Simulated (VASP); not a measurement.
Crystal: Sb3Se2.

```
Sb Se
1.0
     5.08866    0.00000    0.00000
    -2.54433    4.40691    0.00000
     0.00000    0.00000    6.45445
Sb Se
3 2
Direct
  0.00000 0.00000 0.00000
  0.33333 0.66667 0.50000
  0.66667 0.33333 0.50000
  0.00000 0.00000 0.65853
  0.00000 0.00000 0.34147
```

The cell was generated, and may not be a known phase.

| Item | Value |
| --- | --- |
| Program | VASP 6.6.1 |
| Task | relaxation of cell and atoms |
| Functional | PBE |
| Potentials or basis | VASP PAW PBE potentials, release 64 (Sb, Se) |
| Cutoff | 500 eV |
| k mesh | 4 × 4 × 3 |
| Occupations | gaussian, width 0.2 eV |
| Spin | no spin polarisation |

At the start: pressure 28.6 GPa; volume 28.95 Å³/atom.

Question: Where does the relaxation end?

Answer: Over 19 steps the energy falls by 1139.9 meV/atom and the volume is 38.56 Å³/atom (+33.2 %); space group P6/mmm (No. 191, to 0.1 Å) before and after.

Step by step:
| step | energy change (eV) | largest force (eV/Å) | pressure (GPa) | volume (Å³) |
| --- | --- | --- | --- | --- |
| 1 | 0.0000 | 2.3123 | 28.61 | 144.74 |
| 2 | -3.4056 | 0.6202 | -5.47 | 268.67 |
| 3 | -5.2070 | 0.8139 | -0.90 | 197.04 |
| 4 | -5.2088 | 0.7758 | -0.73 | 195.94 |
| 5 | -5.2097 | 0.7234 | -0.51 | 194.49 |
| 6 | -5.2675 | 0.7019 | 0.00 | 191.65 |
| 7 | -5.3831 | 0.2350 | 1.91 | 183.25 |
| 8 | -5.4022 | 0.1985 | 1.95 | 183.13 |
| 9 | -5.4553 | 0.0719 | 2.07 | 182.76 |
| 10 | -5.5341 | 0.2160 | 2.34 | 181.94 |
| 11 | -5.5507 | 0.7520 | 3.10 | 180.01 |
| 12 | -5.5659 | 0.5941 | 2.81 | 180.70 |
| 13 | -5.6426 | 0.3976 | 1.83 | 184.29 |
| 14 | -5.6939 | 0.1220 | 0.40 | 190.34 |
| 15 | -5.6942 | 0.1024 | 0.30 | 190.83 |
| 16 | -5.6960 | 0.0995 | 0.24 | 191.20 |
| 17 | -5.6989 | 0.0908 | 0.06 | 192.33 |
| 18 | -5.6991 | 0.0877 | 0.01 | 192.72 |
| 19 | -5.6996 | 0.0643 | -0.04 | 192.82 |

Final structure:
```
Sb Se
1.0
     4.99862    0.00000    0.00000
    -2.49931    4.32893    0.00000
     0.00000    0.00000    8.91106
Sb Se
3 2
Direct
  0.00000 0.00000 0.00000
  0.33333 0.66667 0.50000
  0.66667 0.33333 0.50000
  0.00000 0.00000 0.70521
  0.00000 0.00000 0.29479
```

Caveat: the volume moved by over 15 % at a fixed basis, so the end points are rough; an odd number of electrons without spin polarisation forces a metal; a magnetic or distorted state may lie lower; the relaxation stopped at a loose force limit of 0.08 eV/Å, so its end isn't a converged minimum.

Timing: the PBE cell relaxation behind this (5 atoms in its input) took 6.9 min on one MPI rank of Intel Xeon (Emerald Rapids). The command was `mpirun -np 1 vasp_std > vasp.out`. The host was shared with other jobs, which can slow a run.
